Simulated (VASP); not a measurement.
# Zr4O: single point with PBE

System: Zr4O, a slab with vacuum.

```
Zr O
1.0
     3.23279    0.00000    0.00000
    -1.61639    2.79968    0.00000
     0.00000    0.00000   24.68207
Zr O
4 1
Direct
  0.66667 0.33333 0.16206
  0.33333 0.66667 0.26678
  0.66667 0.33333 0.37439
  0.33333 0.66667 0.47330
  0.83333 0.66667 0.64225
```

```yaml
Program: VASP 6.6.1
Task: single point
Functional: PBE
Potentials_or_basis: VASP PAW PBE potentials, release 64 (Zr_sv, O)
Cutoff: 520 eV
k_mesh: 9 × 9 × 1
Occupations: gaussian, width 0.1 eV
Spin: collinear spin, ferromagnetic start
Starting_moments: "[0.0, 0.0, 0.0, 0.0, 2.0] μB"
Dipole_correction: yes
Further_INCAR_settings: ALGO = Normal; EDIFF = 1e-06; NBANDS = 39; NELMDL = -8
```

```
Largest force                                         : 0.544 eV/Å
Band gap on the k mesh                                : zero (filled and empty bands overlap)
Net moment                                            : -0.01 μB per cell
Valence electrons inside the program's atomic spheres : Zr 9.78, 9.80, 9.83 (each value once); O 4.54
```

Forces on the atoms (eV/Å):
```
Zr   0.000  0.001  0.534
Zr   0.000 -0.003 -0.544
Zr   0.000  0.005 -0.036
Zr   0.000 -0.004  0.522
O    0.000  0.002 -0.476
```

Levels at points of the mesh, in eV from the Fermi level:
Spin up:
| k point | band 23 | band 24 | band 25 | band 26 | band 27 | band 28 | band 29 | band 30 | band 31 | band 32 |
| --- | --- | --- | --- | --- | --- | --- | --- | --- | --- | --- |
| (0.00, 0.00, 0.00) | -0.15 | 0.31 | 0.31 | 0.34 | 0.54 | 0.70 | 0.70 | 0.84 | 0.84 | 0.92 |
Spin down:
| k point | band 25 | band 26 | band 27 | band 28 | band 29 | band 30 |
| --- | --- | --- | --- | --- | --- | --- |
| (0.00, 0.00, 0.00) | 0.31 | 0.34 | 0.54 | 0.70 | 0.70 | 0.84 |

Wall time 60 min on 1 thread of Intel Xeon 8259CL, on a shared host, peak memory 0.6 GiB.
